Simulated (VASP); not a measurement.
# In12Se12O (a cell with a defect) in VASP: a series of runs, part 2 of 2

VASP 6.6.1. Earlier steps stand in the parts before.

## Step 5: Single point, PBEsol

Contents of INCAR:

```
  PREC = Accurate
  ENCUT = 520
  EDIFF = 1E-6
  ISMEAR = -1
  SIGMA = 0.01
  LREAL = False
  LASPH = True
  NELM = 120
  ALGO = Normal
  ISIF = 2
  LWAVE = False
  LCHARG = True
  GGA = PS
  LELF = True
  LVHAR = True
  NBANDS = 135
  GGA_COMPAT = False
```

Contents of KPOINTS:

```
Automatic mesh
0
Gamma
  1 1 1
```

Contents of POSCAR:

```
In12Se12O
1.0
   -3.9736966600      6.8826445000      0.0000000000
  -11.9210899700      0.0000000000      0.0000000000
   -1.9868483300      1.1471074200      8.1298164600
In Se O
12 12 1
Direct
    0.4338004429      0.3023742344      0.3476219929
    0.5229035868      0.3102628834      0.0020333792
    0.4386468688      0.6135099789      0.3128002966
    0.5220330426      0.6385742357     -0.0200276354
    0.4672030683      0.9695827135      0.3522367343
    0.5319526454      0.9751995151      0.0093104193
    0.9410049154      0.3022747955      0.3507750776
    1.0263707055      0.3091943146      0.0050451323
    0.9409527796      0.6366657190      0.3517861706
    1.0113677927      0.6388716612      0.0117007562
    0.9495300066      0.9790271089      0.3571030188
    1.0206742008      0.9849149077      0.0158069989
    0.2269702384      0.1025822227      0.8455568504
    0.1040529935      0.0678704306      0.5141517057
    0.2149043743      0.4400088942      0.8405163922
    0.0702907788      0.4039536045      0.5171272956
    0.1914967518      0.7805607008      0.8612688902
    0.0938536072      0.7353029995      0.5050451041
    0.7229524192      0.1042033725      0.8429005788
    0.5905891795      0.0718739881      0.5193207031
    0.7266182660      0.4305950971      0.8318181638
    0.5787925349      0.3921438445      0.5066410810
    0.7122023959      0.7727479143      0.8452478643
    0.4657982546      0.7358958748      0.5099166777
    0.6850404280      0.7746988560      0.4771735031
```

Command:

```bash
$ cat potpaw_PBE.64/In_d/POTCAR potpaw_PBE.64/Se/POTCAR potpaw_PBE.64/O/POTCAR > POTCAR
$ mpirun -np 1 vasp_gam > vasp.out
```

Wall time 4.5 min (1 thread of Intel Xeon 8481C, shared host); peak memory 0.72 GiB.

Results (log left out):

```
Free energy   : -97.1747 eV
Pressure      : 2.0 GPa
Largest force : 0.296 eV/Å
```

Forces in eV/Å, atoms in the order of the input:
```
In   0.047 -0.016 -0.003
In   0.001 -0.006  0.025
In   0.094  0.073 -0.079
In   0.023  0.002 -0.033
In   0.022  0.063 -0.008
In   0.006  0.003  0.030
In  -0.008 -0.024 -0.017
In  -0.020 -0.028  0.023
In  -0.050  0.028 -0.030
In  -0.003 -0.039  0.031
In  -0.048  0.032  0.027
In  -0.049 -0.024  0.075
Se  -0.025 -0.015  0.010
Se  -0.064  0.051  0.026
Se  -0.021 -0.016 -0.010
Se  -0.030 -0.054  0.017
Se  -0.050 -0.043  0.045
Se  -0.038  0.090  0.009
Se  -0.002  0.001 -0.011
Se   0.020  0.016  0.056
Se   0.023 -0.010 -0.062
Se   0.076 -0.010  0.047
Se  -0.003 -0.017 -0.044
Se   0.007 -0.295 -0.023
O    0.092  0.238 -0.102
```

Stress tensor (GPa, compression positive):
```
 3.37 -1.14  0.89
-1.14  1.85  1.06
 0.89  1.06  0.69
```

Levels at points of the mesh, in eV from the Fermi level:
```
           k point  band 113  band 114  band 115  band 116  band 117  band 118  band 119  band 120  band 121  band 122
(0.00, 0.00, 0.00)     -0.97     -0.78     -0.62     -0.55     -0.30      1.58      1.63      1.76      1.90      2.08
```

Caveat: the k points lie up to 0.83 Å⁻¹ apart, too coarse for converged energies, forces and pressures; the PAW data sets were made with another functional, which shifts forces and pressure a little; spin-orbit coupling is left out, which moves the levels of the heavy elements.

## Step 6: Single point, PBEsol

Contents of INCAR:

```
SYSTEM = In12Se12O
ALGO = Normal
EDIFF = 1E-6
ENCUT = 520
GGA = PS
GGA_COMPAT = .False.
ISIF = 2
ISMEAR = -1
LASPH = .True.
LCHARG = .False.
LREAL = .False.
LWAVE = .False.
NBANDS = 135
NELECT = 236.0
NELM = 120
PREC = Accurate
SIGMA = 0.01
```

Contents of KPOINTS:

```
k-points
0
Gamma
  1 1 1
  0 0 0
```

Contents of POSCAR:

```
In12Se12O
1.0
   -3.9736966600      6.8826445000      0.0000000000
  -11.9210899700      0.0000000000      0.0000000000
   -1.9868483300      1.1471074200      8.1298164600
In Se O
12 12 1
Direct
    0.5351018848      0.3097208845      0.3244238062
    0.4552100910      0.2747415937      0.0268787126
    0.4088401782      0.6448573526      0.3940480103
    0.5280454624      0.6006082907      0.0601450232
    0.3966622394      1.0642965548      0.2923839685
    0.5337456553      0.9519519857     -0.0019767974
    0.9426014697      0.3272575930      0.3033117675
    1.0178863196      0.3037215117     -0.0374582872
    0.8706156737      0.5773217699      0.6117777719
    1.1356593179      0.5564375006     -0.0051715805
    0.9185064196      0.9708150605      0.3708317420
    0.9909532900      0.9763287299      0.0200118909
    0.2137447877      0.0814707623      0.8404248772
    0.0668189143      0.0909484262      0.4833864355
    0.1995721399      0.4252174444      0.7422974467
    0.0950664346      0.4799958958      0.3288109902
    0.2176534122      0.7530941797      0.8958262509
    0.0583405887      0.7458376568      0.5649527296
    0.7099756075      0.0948751645      0.8220793216
    0.5543761865      0.0883172199      0.5189599323
    0.6727750060      0.4356308546      0.8399516808
    0.6176265747      0.4071062407      0.5366540587
    0.7651154923      0.7079446204      0.9103481040
    0.5912163666      0.7745704954      0.4333455764
    0.4575596405      0.8630699474      0.5941506827
```

Potentials or basis: VASP PAW PBE potentials, release 64 (In_d, Se, O).

Command:

```bash
$ cat potpaw_PBE.64/In_d/POTCAR potpaw_PBE.64/Se/POTCAR potpaw_PBE.64/O/POTCAR > POTCAR
$ mpirun -np 1 vasp_gam > vasp.out
```

OUTCAR:

```text
SYSTEM = In12Se12O
   EDIFF = 1E-6
   ENCUT = 520
   GGA = PS
   ISIF = 2
   ISMEAR = -1
   LASPH = .True.
   LREAL = .False.
   NELECT = 236.0
   NELM = 120
   PREC = Accurate

 ion  position               nearest neighbor table
   1  0.535  0.310  0.324-  22 2.70  20 2.71   2 2.90  16 3.04   7 3.31   4 3.64  11 3.64   5 3.68
                             3 3.76
   2  0.455  0.275  0.027-  19 2.73   1 2.90  10 3.03   5 3.09  15 3.12  21 3.13   8 3.48   6 3.64
                            12 3.95   7 4.01
   3  0.409  0.645  0.394-  18 2.62  22 2.62  24 2.70   4 2.84   1 3.76  11 3.90
   4  0.528  0.601  0.060-  21 2.67  17 2.69  23 2.70   3 2.84  10 3.59   1 3.64   8 3.80   7 3.87

   5  0.397  0.064  0.292-  14 2.64  20 2.66   6 2.83  24 3.05   2 3.09   7 3.39   1 3.68  11 3.90

   6  0.534  0.952  0.998-  19 2.70  13 2.71  23 2.72   5 2.83   2 3.64  12 3.84
   7  0.943  0.327  0.303-  14 2.67  16 2.71  22 2.74   8 2.85   1 3.31   5 3.39   4 3.87  10 3.95
                             2 4.01
   8  0.018  0.304  0.963-  13 2.63  15 2.68  21 2.71   7 2.85   2 3.48  10 3.65   9 3.75   4 3.80
                            12 3.93
   9  0.871  0.577  0.612-  15 2.65  24 2.72  16 2.73  21 2.96  18 2.96  23 3.01   8 3.75
  10  0.136  0.556  0.995-  17 2.64  23 2.74  15 2.74  16 2.75   2 3.03   4 3.59   8 3.65   7 3.95

  11  0.919  0.971  0.371-  18 2.63  20 2.64  14 2.68  12 2.87   1 3.64   3 3.90   5 3.90
  12  0.991  0.976  0.020-  17 2.66  13 2.66  19 2.70  11 2.87   6 3.84   8 3.93   2 3.95
  13  0.214  0.081  0.840-   8 2.63  12 2.66   6 2.71
  14  0.067  0.091  0.483-   5 2.64   7 2.67  11 2.68
  15  0.200  0.425  0.742-   9 2.65   8 2.68  10 2.74   2 3.12
  16  0.095  0.480  0.329-   7 2.71   9 2.73  10 2.75   1 3.04
  17  0.218  0.753  0.896-  10 2.64  12 2.66   4 2.69
  18  0.058  0.746  0.565-   3 2.62  11 2.63   9 2.96
  19  0.710  0.095  0.822-  12 2.70   6 2.70   2 2.73
  20  0.554  0.088  0.519-  11 2.64   5 2.66   1 2.71
  21  0.673  0.436  0.840-   4 2.67   8 2.71   9 2.96   2 3.13
  22  0.618  0.407  0.537-   3 2.62   1 2.70   7 2.74
  23  0.765  0.708  0.910-   4 2.70   6 2.72  10 2.74   9 3.01
  24  0.591  0.775  0.433-  25 1.72   3 2.70   9 2.72   5 3.05
  25  0.458  0.863  0.594-  24 1.72

  LATTYP: Found a triclinic cell.
 ALAT       =     7.9473933122
 B/A-ratio  =     3.5733837635
 C/A-ratio  =     1.2766236247
 COS(alpha) =     0.0253107468
 COS(beta)  =     0.5874871692
 COS(gamma) =     0.7695786913

  Lattice vectors:

 A1 = (  -3.9736966600,   6.8826445000,   0.0000000000)
 A2 = (  -3.9736966700,  22.9421483400,  16.2596329200)
 A3 = (  -1.9868483300,   5.7355370800,  -8.1298164600)

Analysis of symmetry for initial positions (statically):
=====================================================================
 Subroutine PRICEL returns:
 Original cell was already a primitive cell.

 Routine SETGRP: Setting up the symmetry group for a
 triclinic supercell.

 Subroutine GETGRP returns: Found  1 space group operations
 (whereof  1 operations were pure point group operations)
 out of a pool of  2 trial point group operations.

The static configuration has the point symmetry C_1 .

Analysis of symmetry for dynamics (positions and initial velocities):
=====================================================================
 Subroutine PRICEL returns:
 Original cell was already a primitive cell.

 Routine SETGRP: Setting up the symmetry group for a
[... 105 lines left out ...]
 Found      1 irreducible k-points:

 Following reciprocal coordinates:
            Coordinates               Weight
  0.000000  0.000000  0.000000      1.000000
   k-points           NKPTS =      1   k-points in BZ     NKDIM =      1   number of bands    NBANDS=    135
   number of dos      NEDOS =    301   number of ions     NIONS =     25
   total plane-waves  NPLWV = 345600
   dimension x,y,z NGX =    60 NGY =   90 NGZ =   64
   dimension x,y,z NGXF=   120 NGYF=  180 NGZF=  128
   ions per type =              12  12   1
   NGX,Y,Z   is equivalent  to a cutoff of  12.55, 12.55, 12.60 a.u.
   NGXF,Y,Z  is equivalent  to a cutoff of  25.10, 25.10, 25.19 a.u.
 SYSTEM =  In12Se12O
   PREC   = accura    normal or accurate (medium, high low for compatibility)
   ISTART =      0    job   : 0-new  1-cont  2-samecut
   ICHARG =      2    charge: 1-file 2-atom 10-const
   ISPIN  =      1    spin polarized calculation?
   LNONCOLLINEAR =      F non collinear calculations
   LSORBIT =      F    spin-orbit coupling
   LASPH  =      T    aspherical Exc in radial PAW
   ENCUT  =  520.0 eV  38.22 Ry    6.18 a.u.  14.78 22.17 15.71*2*pi/ulx,y,z
   NELM   =    120;   NELMIN=  2; NELMDL= -5     # of ELM steps
   EDIFF  = 0.1E-05   stopping-criterion for ELM
   LREAL  =      F    real-space projection
   EDIFFG = 0.1E-04   stopping-criterion for IOM
   NSW    =      0    number of steps for IOM
   IBRION =     -1    ionic relax: 0-MD 1-quasi-New 2-CG
   NFREE  =      0    steps in history (QN), initial steepest desc. (CG)
   ISIF   =      2    stress and relaxation
   ISYM   =      2    0-nonsym 1-usesym 2-fastsym
   POTIM  = 0.5000    time-step for ionic-motion
   TEBEG  =    0.0;   TEEND  =   0.0 temperature during run
   PSTRESS=    0.0 pullay stress
   NELECT =     236.0000    total number of electrons
   NUPDOWN=      -1.0000    fix difference up-down
   EMIN   =  10.00;   EMAX   =-10.00  energy-range for DOS
   EFERMI =   0.00;   METHOD = LEGACY
   ISMEAR =    -1;   SIGMA  =   0.01  broadening in eV -4-tet -1-fermi 0-gaus
   EFERMI_NEDOS =   21; number of points for ismear=-14 and -15
   IALGO  =     38    algorithm
   IMIX   =      4    mixing-type and parameters
     AMIX     =   0.40;   BMIX     =  1.00
     AMIX_MAG =   1.60;   BMIX_MAG =  1.00
  volume/ion in A,a.u.               =      26.68       180.06
  Fermi-wavevector in a.u.,A,eV,Ry     =   1.157874  2.188066 18.240968  1.340673
  Thomas-Fermi vector in A             =   2.294482
   LORBIT       =      0    0 simple, 1 ext, 2 COOP (PROOUT), +10 PAW based schemes
   GGA     = PS    functional components
   LHFCALC =     F    Hartree Fock is set to
   AEXX    =    0.0000 exact exchange contribution
   IVDW    =     0    specifies the selected vdW correction
   LEPSILON=     F    determine dielectric tensor
   LRPA    =     F    only Hartree local field effects (RPA)
 non-spin polarized calculation
  energy-cutoff  :      520.00
  volume of cell :      667.04
 maximum number of plane-waves:      8996
 NGX is ok and might be reduce to    60

 number of electron     236.0000007 magnetization

 Free energy of the ion-electron system (eV)
  ---------------------------------------------------
  ext. energy  EPLUGINS =         0.00000000
  ---------------------------------------------------
  free energy    TOTEN  =       -86.12747843 eV

  energy without entropy =      -86.12747843  energy(sigma->0) =      -86.12747843

 E-fermi :   4.4799     XC(G=0):  -9.5355

 val. band max:        4.2265854288   @ k =   0.0000   0.0000   0.0000
 cond. band min:       5.4153880066   @ k =   0.0000   0.0000   0.0000
 fundamental gap:      1.1888025778
 Fermi energy:         4.4798796152

 k-point     1 :       0.0000    0.0000    0.0000
  band No.  band energies     occupation
      1     -14.3177      2.00000
      2     -10.4065      2.00000
      3     -10.3556      2.00000
      4     -10.3388      2.00000
      5     -10.3187      2.00000
      6     -10.2966      2.00000
[... 122 lines left out ...]
    129       7.0271      0.00000
    130       7.1531      0.00000
 [bands above 130 left out]

------------------------ aborting loop because EDIFF is reached ----------------------------------------

  FORCE on cell =-STRESS in cart. coord.  units (eV):
  Direction    XX          YY          ZZ          XY          YZ          ZX
  --------------------------------------------------------------------------------------
  -------------------------------------------------------------------------------------
  Total       23.0794561     22.8368777     25.4068666     -4.5305178      6.5010851     -2.3379367
  in kB       55.4350071     54.8523532     61.0252608    -10.8819412     15.6150864     -5.6155369
  external PRESSURE =      57.1042070 kB  Pullay stress =       0.0000000 kB

 VOLUME and BASIS-vectors are now :
 -----------------------------------------------------------------------------
  energy-cutoff  :      520.00
  volume of cell :      667.04
      direct lattice vectors                 reciprocal lattice vectors
    -3.973696660  6.882644500  0.000000000     0.000000000  0.145292990 -0.020500668
   -11.921089970  0.000000000  0.000000000    -0.083884947 -0.048430997 -0.013667112
    -1.986848330  1.147107420  8.129816460     0.000000000  0.000000000  0.123004007

 POSITION                                       TOTAL-FORCE (eV/Angst)
 -----------------------------------------------------------------------------------
     -6.46312      4.05506      2.63751         0.009593     -0.000522     -0.009792
     -5.13749      3.16388      0.21852         0.012755      0.004240      0.024838
    -10.09492      3.26592      3.20354         0.005538     -0.005689     -0.013307
     -9.37770      3.70334      0.48897         0.008949      0.002177      0.004962
     -2.92362      3.06548      2.37703        -0.000187     -0.005964     -0.018849
    -15.45217      4.81842      8.11375        -0.006215     -0.000794      0.012956
[... 17 lines left out ...]
    -12.44403      4.56623      3.52302         0.178669      0.130640     -0.227267
    -13.28743      3.83077      4.83034        -0.181311     -0.131759      0.212677
 -----------------------------------------------------------------------------------
    total drift:                                0.000705      0.000251      0.000235

  FREE ENERGIE OF THE ION-ELECTRON SYSTEM (eV)
  ---------------------------------------------------
  free  energy   TOTEN  =       -86.1274784341 eV

  energy  without entropy=      -86.1274784341  energy(sigma->0) =      -86.12747843
```

Run time: 6 min. Hardware: 1 thread of Intel Xeon 8481C, shared host; peak memory 0.7 GiB.

Results:

```
Free energy   : -86.1275 eV
Largest force : 0.317 eV/Å
```

Forces on the atoms (eV/Å):
```
In   0.010 -0.001 -0.010
In   0.013  0.004  0.025
In   0.006 -0.006 -0.013
In   0.009  0.002  0.005
In   0.000 -0.006 -0.019
In  -0.006 -0.001  0.013
In  -0.001  0.009 -0.013
In  -0.006  0.004  0.014
In  -0.009 -0.015  0.020
In   0.012  0.021  0.011
In  -0.002  0.005 -0.009
In  -0.009 -0.011  0.012
Se   0.011  0.001 -0.025
Se   0.005 -0.011  0.032
Se  -0.002  0.023 -0.019
Se  -0.008  0.013 -0.019
Se   0.003 -0.013 -0.015
Se   0.005  0.002  0.011
Se  -0.007  0.011 -0.026
Se  -0.009  0.000  0.035
Se  -0.003 -0.018 -0.005
Se   0.010  0.000  0.016
Se  -0.017 -0.012 -0.004
Se   0.179  0.131 -0.227
O   -0.181 -0.132  0.213
```

Levels at points of the mesh, in eV from the Fermi level:
| k point | band 116 | band 117 | band 118 | band 119 | band 120 | band 121 |
| --- | --- | --- | --- | --- | --- | --- |
| (0.00, 0.00, 0.00) | -0.47 | -0.41 | -0.25 | 0.94 | 1.20 | 1.34 |

Caveat: the k points lie up to 0.83 Å⁻¹ apart, too coarse for converged energies, forces and pressures; the cell carries a net charge on a neutralising background, which shifts energy and pressure; the cell is charged against a uniform background, so pressure and absolute levels hang on convention; the PAW data sets were made with another functional, which shifts forces and pressure a little; spin-orbit coupling is left out, which moves the levels of the heavy elements.
